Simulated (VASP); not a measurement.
# Si2Mo (P6_222) in VASP: single point with LDA

Aim: the single point of Si2Mo with LDA.

Program: VASP 6.6.1. These are calculated values, not measurements. Logs are shortened: lines on timing, memory, paths and dates and some standing lists are left out, and cuts for length are marked.

### 1 The cell of the first run

It takes space group P6_222 (No. 180, hexagonal). The conventional cell has a = 4.585 Å, b = 4.585 Å, c = 6.580 Å, α = 90.00°, β = 90.00°, γ = 120.00°. Within 3.4 Å of Si (site symmetry 2) lie 9 Si at 2.55 to 3.20 Å and 5 Mo at 2.57 to 2.67 Å. Mo (site symmetry 222) has 10 Si at 2.57 to 2.67 Å and 4 Mo at 3.17 Å within 3.4 Å.

### 2 Single point, LDA

File INCAR:

```
PREC = Accurate
ENCUT = 500
EDIFF = 1E-6
ISMEAR = -1
SIGMA = 0.05
LREAL = False
LASPH = True
NELM = 120
ALGO = Normal
ISIF = 2
LWAVE = False
LCHARG = False
GGA = CA
NBANDS = 43
GGA_COMPAT = False
```

File KPOINTS:

```
regular mesh
0
Gamma
  5 5 3
```

File POSCAR:

```
Si2Mo
1.0
    4.5854720000      0.0000000000      0.0000000000
   -2.2927360000      3.9711350000      0.0000000000
    0.0000000000      0.0000000000      6.5797600000
Si Mo
6 3
Direct
    0.1638730000      0.8361270000      0.8333333333
    0.3277460000      0.1638730000      0.1666666667
    0.8361270000      0.6722540000      0.5000000000
    0.8361270000      0.1638730000      0.8333333333
    0.6722540000      0.8361270000      0.1666666667
    0.1638730000      0.3277460000      0.5000000000
    0.5000000000      0.0000000000      0.5000000000
    0.0000000000      0.5000000000      0.1666666667
    0.5000000000      0.5000000000      0.8333333333
```

Potentials or basis: VASP PAW LDA potentials, release 64 (Si, Mo_sv).

Run with:

```sh
cat potpaw_LDA.64/Si/POTCAR potpaw_LDA.64/Mo_sv/POTCAR > POTCAR
mpirun -np 1 vasp_std > vasp.out
```

OUTCAR:

```text
PREC = Accurate
   ENCUT = 500
   EDIFF = 1E-6
   ISMEAR = -1
   LREAL = False
   LASPH = True
   NELM = 120
   ISIF = 2
   GGA = CA

 ion  position               nearest neighbor table
   1  0.164  0.836  0.833-   2 2.55   3 2.55   8 2.57   7 2.57   4 2.60   9 2.64   9 2.64   9 2.67
                             4 2.67   4 2.67   6 3.15   5 3.15
   2  0.328  0.164  0.167-   1 2.55   6 2.55   9 2.57   7 2.57   5 2.60   8 2.64   8 2.64   8 2.67
                             5 2.67   5 2.67   3 3.15   4 3.15
   3  0.836  0.672  0.500-   5 2.55   1 2.55   9 2.57   8 2.57   6 2.60   7 2.64   7 2.64   7 2.67
                             6 2.67   6 2.67   4 3.15   2 3.15
   4  0.836  0.164  0.833-   5 2.55   6 2.55   8 2.57   7 2.57   1 2.60   9 2.64   9 2.64   9 2.67
                             1 2.67   1 2.67   3 3.15   2 3.15
   5  0.672  0.836  0.167-   4 2.55   3 2.55   9 2.57   7 2.57   2 2.60   8 2.64   8 2.64   8 2.67
                             2 2.67   2 2.67   6 3.15   1 3.15
   6  0.164  0.328  0.500-   2 2.55   4 2.55   9 2.57   8 2.57   3 2.60   7 2.64   7 2.64   7 2.67
                             3 2.67   3 2.67   5 3.15   1 3.15
   7  0.500  0.000  0.500-   1 2.57   4 2.57   2 2.57   5 2.57   3 2.64   6 2.64   6 2.64   3 2.64
                             6 2.67   3 2.67   8 3.17   9 3.17   9 3.17   8 3.17
   8  0.000  0.500  0.167-   1 2.57   4 2.57   3 2.57   6 2.57   2 2.64   5 2.64   2 2.64   5 2.64
                             5 2.67   2 2.67   7 3.17   7 3.17   9 3.17   9 3.17
   9  0.500  0.500  0.833-   2 2.57   5 2.57   3 2.57   6 2.57   4 2.64   1 2.64   1 2.64   4 2.64
                             1 2.67   4 2.67   7 3.17   7 3.17   8 3.17   8 3.17

  LATTYP: Found a hexagonal cell.
 ALAT       =     4.5854720000
 C/A-ratio  =     1.4349144428

  Lattice vectors:

 A1 = (   4.5854720000,   0.0000000000,   0.0000000000)
 A2 = (  -2.2927360000,   3.9711350000,   0.0000000000)
 A3 = (   0.0000000000,   0.0000000000,   6.5797600000)

Analysis of symmetry for initial positions (statically):
=====================================================================
 Subroutine PRICEL returns:
 Original cell was already a primitive cell.

 Routine SETGRP: Setting up the symmetry group for a
 hexagonal supercell.

 Subroutine GETGRP returns: Found 12 space group operations
 (whereof  4 operations were pure point group operations)
 out of a pool of 24 trial point group operations.

The static configuration has the point symmetry D_2 .
 The point group associated with its full space group is D_6 .

Analysis of symmetry for dynamics (positions and initial velocities):
=====================================================================
 Subroutine PRICEL returns:
 Original cell was already a primitive cell.

 Routine SETGRP: Setting up the symmetry group for a
 hexagonal supercell.

 Subroutine GETGRP returns: Found 12 space group operations
 (whereof  4 operations were pure point group operations)
 out of a pool of 24 trial point group operations.

The dynamic configuration has the point symmetry D_2 .
 The point group associated with its full space group is D_6 .

 Subroutine INISYM returns: Found 12 space group operations
 (whereof  4 operations are pure point group operations),
 and found     1 'primitive' translations

----------------------------------------------------------------------------------------

                                     Primitive cell

  volume of cell :     119.8143

  direct lattice vectors                    reciprocal lattice vectors
     4.585472000  0.000000000  0.000000000     0.218080058  0.125908588  0.000000000
    -2.292736000  3.971135000  0.000000000     0.000000000  0.251817176  0.000000000
     0.000000000  0.000000000  6.579760000     0.000000000  0.000000000  0.151981227

  length of vectors
     4.585472000  4.585471792  6.579760000     0.251817164  0.251817176  0.151981227

  position of ions in fractional coordinates (direct lattice)
     0.163873000  0.836127000  0.833333333
     0.327746000  0.163873000  0.166666667
     0.836127000  0.672254000  0.500000000
     0.836127000  0.163873000  0.833333333
     0.672254000  0.836127000  0.166666667
     0.163873000  0.327746000  0.500000000
     0.500000000  0.000000000  0.500000000
     0.000000000  0.500000000  0.166666667
     0.500000000  0.500000000  0.833333333

  ion indices of the primitive-cell ions
   primitive index   ion index
                 1           1
                 2           2
                 3           3
                 4           4
                 5           5
                 6           6
                 7           7
                 8           8
                 9           9

----------------------------------------------------------------------------------------

 KPOINTS: regular mesh

Automatic generation of k-mesh.
 Grid dimensions read from file:
 generate k-points for:    5    5    3

 Generating k-lattice:

  Cartesian coordinates                     Fractional coordinates (reciprocal lattice)
     0.043616012  0.025181718  0.000000000     0.200000000  0.000000000  0.000000000
     0.000000000  0.050363435  0.000000000     0.000000000  0.200000000  0.000000000
     0.000000000  0.000000000  0.050660409     0.000000000  0.000000000  0.333333333

  Length of vectors
     0.050363433  0.050363435  0.050660409

  Shift w.r.t. Gamma in fractional coordinates (k-lattice)
     0.000000000  0.000000000  0.000000000

 Subroutine IBZKPT returns following result:
 ===========================================

 Found     10 irreducible k-points:

 Following reciprocal coordinates:
            Coordinates               Weight
  0.000000  0.000000  0.000000      1.000000
  0.200000 -0.000000  0.000000      6.000000
  0.400000  0.000000  0.000000      6.000000
  0.200000  0.200000  0.000000      6.000000
  0.400000  0.200000  0.000000      6.000000
  0.000000  0.000000  0.333333      2.000000
  0.200000 -0.000000  0.333333     12.000000
  0.400000  0.000000  0.333333     12.000000
  0.200000  0.200000  0.333333     12.000000
  0.400000  0.200000  0.333333     12.000000
   k-points           NKPTS =     10   k-points in BZ     NKDIM =     10   number of bands    NBANDS=     43
   number of dos      NEDOS =    301   number of ions     NIONS =      9
   total plane-waves  NPLWV =  62208
   dimension x,y,z NGX =    36 NGY =   36 NGZ =   48
   dimension x,y,z NGXF=    72 NGYF=   72 NGZF=   96
   ions per type =               6   3
   NGX,Y,Z   is equivalent  to a cutoff of  13.05, 13.05, 12.13 a.u.
   NGXF,Y,Z  is equivalent  to a cutoff of  26.10, 26.10, 24.26 a.u.
 SYSTEM =  unknown system
   PREC   = accura    normal or accurate (medium, high low for compatibility)
   ISTART =      0    job   : 0-new  1-cont  2-samecut
   ICHARG =      2    charge: 1-file 2-atom 10-const
   ISPIN  =      1    spin polarized calculation?
   LNONCOLLINEAR =      F non collinear calculations
   LSORBIT =      F    spin-orbit coupling
   LASPH  =      T    aspherical Exc in radial PAW
   ENCUT  =  500.0 eV  36.75 Ry    6.06 a.u.   8.36  8.36 12.00*2*pi/ulx,y,z
   NELM   =    120;   NELMIN=  2; NELMDL= -5     # of ELM steps
   EDIFF  = 0.1E-05   stopping-criterion for ELM
   LREAL  =      F    real-space projection
   EDIFFG = 0.1E-04   stopping-criterion for IOM
   NSW    =      0    number of steps for IOM
   IBRION =     -1    ionic relax: 0-MD 1-quasi-New 2-CG
   NFREE  =      0    steps in history (QN), initial steepest desc. (CG)
   ISIF   =      2    stress and relaxation
   ISYM   =      2    0-nonsym 1-usesym 2-fastsym
   POTIM  = 0.5000    time-step for ionic-motion
   TEBEG  =    0.0;   TEEND  =   0.0 temperature during run
   PSTRESS=    0.0 pullay stress
   NELECT =      66.0000    total number of electrons
   NUPDOWN=      -1.0000    fix difference up-down
   EMIN   =  10.00;   EMAX   =-10.00  energy-range for DOS
   EFERMI =   0.00;   METHOD = LEGACY
   ISMEAR =    -1;   SIGMA  =   0.05  broadening in eV -4-tet -1-fermi 0-gaus
   EFERMI_NEDOS =   21; number of points for ismear=-14 and -15
   IALGO  =     38    algorithm
   IMIX   =      4    mixing-type and parameters
     AMIX     =   0.40;   BMIX     =  1.00
     AMIX_MAG =   1.60;   BMIX_MAG =  1.00
  volume/ion in A,a.u.               =      13.31        89.84
  Fermi-wavevector in a.u.,A,eV,Ry     =   1.342002  2.536016 24.503683  1.800970
  Thomas-Fermi vector in A             =   2.470191
   LORBIT       =      0    0 simple, 1 ext, 2 COOP (PROOUT), +10 PAW based schemes
   GGA     = CA    functional components
   LHFCALC =     F    Hartree Fock is set to
   AEXX    =    0.0000 exact exchange contribution
   IVDW    =     0    specifies the selected vdW correction
   LEPSILON=     F    determine dielectric tensor
   LRPA    =     F    only Hartree local field effects (RPA)
 non-spin polarized calculation
  energy-cutoff  :      500.00
  volume of cell :      119.81
 maximum number of plane-waves:      3101
 NGX is ok and might be reduce to    36

 number of electron      65.9999992 magnetization

 Free energy of the ion-electron system (eV)
  ---------------------------------------------------
  ext. energy  EPLUGINS =         0.00000000
  ---------------------------------------------------
  free energy    TOTEN  =       -77.18931475 eV

  energy without entropy =      -77.18901388  energy(sigma->0) =      -77.18916432

 E-fermi :  12.7832     XC(G=0): -12.5851

 val. band max:       12.4947316366   @ k =   0.0000   0.0000   0.3333
 cond. band min:      13.0913213022   @ k =   0.4000   0.0000   0.0000
 fundamental gap:      0.5965896656
 Fermi energy:        12.7832151781

 k-point     1 :       0.0000    0.0000    0.0000
  band No.  band energies     occupation
      1     -47.9528      2.00000
      2     -47.9214      2.00000
      3     -47.9214      2.00000
      4     -22.3853      2.00000
      5     -22.3827      2.00000
      6     -22.3827      2.00000
[... 35 lines left out ...]
     42      15.7979      0.00000
     43      16.2831      0.00000
[... 373 lines left out ...]
      3     -47.9227      2.00000
      4     -22.4350      2.00000
      5     -22.4258      2.00000
      6     -22.4036      2.00000
[... 35 lines left out ...]
     42      15.7490      0.00000
     43      16.3419      0.00000

------------------------ aborting loop because EDIFF is reached ----------------------------------------

  FORCE on cell =-STRESS in cart. coord.  units (eV):
  Direction    XX          YY          ZZ          XY          YZ          ZX
  --------------------------------------------------------------------------------------
  -------------------------------------------------------------------------------------
  Total       -3.1248433     -3.1248430     -3.5462938      0.0000000     -0.0000000      0.0000000
  in kB      -41.7859309    -41.7859258    -47.4216369      0.0000000     -0.0000000      0.0000000
  external PRESSURE =     -43.6644979 kB  Pullay stress =       0.0000000 kB

 VOLUME and BASIS-vectors are now :
 -----------------------------------------------------------------------------
  energy-cutoff  :      500.00
  volume of cell :      119.81
      direct lattice vectors                 reciprocal lattice vectors
     4.585472000  0.000000000  0.000000000     0.218080058  0.125908588  0.000000000
    -2.292736000  3.971135000  0.000000000     0.000000000  0.251817176  0.000000000
     0.000000000  0.000000000  6.579760000     0.000000000  0.000000000  0.151981227

 POSITION                                       TOTAL-FORCE (eV/Angst)
 -----------------------------------------------------------------------------------
     -1.16558      3.32037      5.48313         0.047549     -0.027453     -0.000000
      1.12715      0.65076      1.09663         0.047549      0.027453     -0.000000
      2.29274      2.66961      3.28988         0.000000     -0.054905      0.000000
      3.45832      0.65076      5.48313        -0.047549      0.027453     -0.000000
      1.16558      3.32037      1.09663        -0.047549     -0.027453      0.000000
      0.00000      1.30152      3.28988        -0.000000      0.054905      0.000000
      2.29274      0.00000      3.28988         0.000000      0.000000     -0.000000
     -1.14637      1.98557      1.09663         0.000000      0.000000      0.000000
      1.14637      1.98557      5.48313         0.000000      0.000000      0.000000
 -----------------------------------------------------------------------------------
    total drift:                                0.000000     -0.000000      0.000001

  FREE ENERGIE OF THE ION-ELECTRON SYSTEM (eV)
  ---------------------------------------------------
  free  energy   TOTEN  =       -77.1893147488 eV

  energy  without entropy=      -77.1890138828  energy(sigma->0) =      -77.18916432
```

It took 42 s on 1 thread of Intel Xeon 8481C, shared host; peak memory 0.21 GiB.

What came out:

```
Free energy            : -77.1893 eV
Pressure               : -4.4 GPa
Largest force          : 0.055 eV/Å
Band gap on the k mesh : 0.60 eV (least direct gap 0.87 eV)
```

Forces in eV/Å, atoms in the order of the input:
```
Si   0.048 -0.027  0.000
Si   0.048  0.027  0.000
Si   0.000 -0.055  0.000
Si  -0.048  0.027  0.000
Si  -0.048 -0.027  0.000
Si   0.000  0.055  0.000
Mo   0.000  0.000  0.000
Mo   0.000  0.000  0.000
Mo   0.000  0.000  0.000
```

Caveat: the cell stands under tension. A k mesh can miss the band edges.
